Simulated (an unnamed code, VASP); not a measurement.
Two plane-wave programs on Y

```
Y
1.0
     0.00000    2.32969    2.48500
     2.64031    0.00000    2.48500
     2.64031    2.32969    0.00000
Y
1
Direct
  0.00000 0.00000 0.00000
```

Change from the starting cell: strain +0.0625 x Voigt [1, -1, 0, 0, 0, 0], atoms carried along.

Alike in both runs: task single point; functional r2SCAN; k mesh 16 × 16 × 16; occupations gaussian, width 0.15 eV; no spin polarisation.

|  | VASP | unnamed code |
| --- | --- | --- |
| version | VASP 6.6.1 | unnamed code |
| potentials or method | VASP PAW PBE potentials, release 64 (Y_sv) | scalar-relativistic, plane waves, PAW |
| plane-wave cutoff (eV) | 520 | 500 |
| valence electrons in the cell | 11 | 11 |

```csv
,VASP,unnamed code,unnamed code less VASP
gap on the k mesh at the Fermi level (eV),none,none,-
pressure (GPa),3.7,3.5,-0.18
"traceless stress, the component that is largest in VASP (GPa)",-1.17,-1.17,-0.006
```

VASP's potentials were made for PBE, not for r2SCAN. A gap of «none» marks a metal or a gap that the smearing closes. The functional is the same, so the differences come from potentials, cutoffs and numerics.

Cost of the runs:

|  | VASP | unnamed code |
| --- | --- | --- |
| wall time | not given | 24 s |
| run on | 1 core | 1 thread |
| processor | Intel Xeon 6975P-C (Granite Rapids) | Arm Neoverse V1 |
| launch command | `mpirun -np 1 vasp_std > vasp.out` | `dft run input.yaml --threads 1 --pin off --max-ram 2560MiB --backend cpu --events-out ev --progress --plain --runs-dir out` |

Each time is that of a single run on a shared host, so it is rough. A time includes anything else that the run computed. The unnamed code was a development build.
